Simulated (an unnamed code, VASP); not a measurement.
## One calculation of Co, two programs

INCAR

```
SYSTEM = Co
ALGO     = Normal         ! electronic algorithm
EDIFF    = 1E-7           ! SCF threshold, eV
ENCUT    = 520            ! plane-wave cutoff, eV
GGA      = RP             ! functional
ISIF     = 2              ! what is computed and relaxed
ISMEAR   = -1             ! smearing method
ISPIN    = 2              ! spin polarisation
LASPH    = .True.         ! aspherical terms in the spheres
LCHARG   = .False.        ! write CHGCAR
LMAXMIX  = 4              ! l up to which the mixer works
LORBIT   = 11             ! projections on sites
LREAL    = .False.        ! projectors in reciprocal space
LWAVE    = .False.        ! write WAVECAR
MAGMOM   = 1.748 1.748 1.764 1.764 ! initial moments
NBANDS   = 30             ! bands
NELM     = 150            ! most SCF steps
PREC     = Accurate       ! precision mode
SIGMA    = 0.05           ! smearing width, eV
```

The input KPOINTS:

```
k-points
0
Gamma
  16 16 5
  0 0 0
```

Contents of POSCAR:

```
Co
1.0
    2.5516719056      0.0000000000      0.0000000000
   -1.2758359528      2.2098126924      0.0000000000
    0.0000000000      0.0000000000      8.2792127787
Co
4
Direct
    1.0000000000      1.0000000000      0.0000000000
    1.0000000000      1.0000000000      0.5000000000
    0.3333333333      0.6666666667      0.2500000000
    0.6666666667      0.3333333333      0.7500000000
```

Input for the unnamed code:

```yaml
crystal:
  lattice:
    - [2.5516719056, 0.0, 0.0]
    - [-1.2758359528, 2.2098126924, 0.0]
    - [0.0, 0.0, 8.2792127787]
  atoms:
    - { symbol: Co, position: [1.0, 1.0, 0.0], spin: 1.748 }
    - { symbol: Co, position: [1.0, 1.0, 0.5], spin: 1.748 }
    - { symbol: Co, position: [0.3333333333, 0.6666666667, 0.25], spin: 1.764 }
    - { symbol: Co, position: [0.6666666667, 0.3333333333, 0.75], spin: 1.764 }
hamiltonian:
  xc: rpbe
  pseudopotentials:
    kind: paw
    paw:
      Co: "pseudopotentials/Co.paw"
basis:
  ecutwfc: 420
  fft_grid_basis: typed
kpoints:
  mp_grid: { grid: [16, 16, 5], shift: [0, 0, 0] }
magnetization:
  spin_polarized: true
scf:
  occupations: { method: fermi_dirac, width: 0.05 }
  lower_state_search: "off"
output:
  stress: true
  write_density: true
  write_potential: true
  elf: true
  volumetric_format: npy
```

Alike in both runs: task single point; functional RPBE; k mesh 16 × 16 × 5; occupations fermi-dirac, width 0.05 eV; collinear spin.

|  | VASP | unnamed code |
| --- | --- | --- |
| version | VASP 6.6.1 | unnamed code |
| potentials or method | VASP PAW PBE potentials, release 64 (Co) | plane waves (420 eV) with PAW, scalar-relativistic |
| plane-wave cutoff (eV) | 520 | 420 |
| valence electrons in the cell | 36 | 68 |

|  | VASP | unnamed code | unnamed code less VASP |
| --- | --- | --- | --- |
| pressure (GPa) | -7.3 | -7.0 | +0.34 |
| traceless stress, the component that is largest in VASP (GPa) | -0.27 | -0.14 | +0.136 |
| net moment per atom (μB) | 1.70 | 1.71 | +0.015 |
| size of the moment on the site where the two differ most (μB) | 1.74 | 1.81 | +0.066 |

VASP's potentials were made for PBE, not for RPBE. Site moments also hang on the region over which each program counts them. VASP's potentials hold 36 valence electrons a cell and the unnamed code's 68, so a difference there can come from the potentials and not from the codes.

Time and hardware:

- unnamed code: 16 s of wall time on 2 threads of an Intel Xeon Platinum 8488C (Sapphire Rapids), started by `dft run input.yaml --threads 2 --pin off --max-ram 5120MiB --backend cpu --events-out ev --progress --plain --runs-dir out`.

Each time is that of a single run on a shared host, so it is rough. A run may also have computed things that aren't shown. The unnamed code was a development build.
